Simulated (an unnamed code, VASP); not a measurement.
# Ag: VASP beside the unnamed code

File POSCAR:

```
Ag
1.0
    0.0000000000      1.8796520000      1.8796520000
    1.8796520000      0.0000000000      1.8796520000
    1.8796520000      1.8796520000      0.0000000000
Ag
1
Direct
    0.0000000000      0.0000000000      0.0000000000
```

The input INCAR.step1:

```
ALGO = Normal
EDIFF = 1E-4
ENCUT = 520
GGA = PE
ISMEAR = 0
LASPH = T
LCHARG = F
LREAL = F
LWAVE = T
NBANDS = 12
NELM = 80
PREC = Accurate
SIGMA = 0.15
```

File INCAR.step2:

```
ALGO = Normal
EDIFF = 1E-7
ENCUT = 520
ISIF = 2
ISMEAR = 0
ISTART = 1
LASPH = T
LCHARG = F
LMIXTAU = T
LREAL = F
LWAVE = F
METAGGA = R2SCAN
NBANDS = 12
NELM = 80
PREC = Accurate
SIGMA = 0.15
```

The input KPOINTS:

```
k-points
0
Gamma
  20 20 20
```

Input for the unnamed code:

```yaml
crystal:
  lattice:
    - [0.0, 1.879652, 1.879652]
    - [1.879652, 0.0, 1.879652]
    - [1.879652, 1.879652, 0.0]
  atoms:
    - { symbol: Ag, position: [0.0, 0.0, 0.0] }
basis:
  ecutwfc: 500
kpoints:
  mp_grid: { grid: [20, 20, 20] }
hamiltonian:
  xc: r2scan
scf:
  occupations: { method: gaussian, width: 0.15 }
output:
  forces: true
  stress: true
  eigenvalues: true
```

Change from the starting cell: strain -0.080 along x and y, -0.080 along z, atoms carried along.

Alike in both runs: task single point; functional r2SCAN; k mesh 20 × 20 × 20; occupations gaussian, width 0.15 eV; no spin polarisation.

|  | VASP | unnamed code |
| --- | --- | --- |
| version | VASP 6.6.1 | unnamed code |
| potentials or method | VASP PAW PBE potentials, release 64 (Ag) | scalar-relativistic, plane waves, PAW |
| plane-wave cutoff (eV) | 520 | 500 |
| valence electrons in the cell | 11 | 19 |

|  | VASP | unnamed code | unnamed code less VASP |
| --- | --- | --- | --- |
| gap on the k mesh at the Fermi level (eV) | none | none | - |
| pressure (GPa) | 58.7 | 57.5 | -1.16 |

VASP's potentials were made for PBE, not for r2SCAN. A gap of «none» marks a metal or a gap that the smearing closes. Both programs put the cell under a high pressure, so it lies far from rest at this level. VASP's potentials hold 11 valence electrons a cell and the unnamed code's 19, so a difference there can come from the potentials and not from the codes.

How long it took:

- unnamed code: 3.5 s of wall time on 1 thread of an Intel Xeon Platinum 8488C (Sapphire Rapids), started by `dft run input.yaml --threads 1 --pin off --max-ram 2560MiB --backend cpu --events-out ev --progress --plain --runs-dir out`.

Each time is that of a single run on a host shared with other jobs, which can slow it. A run may also have computed things that aren't shown. The unnamed code was a development build.
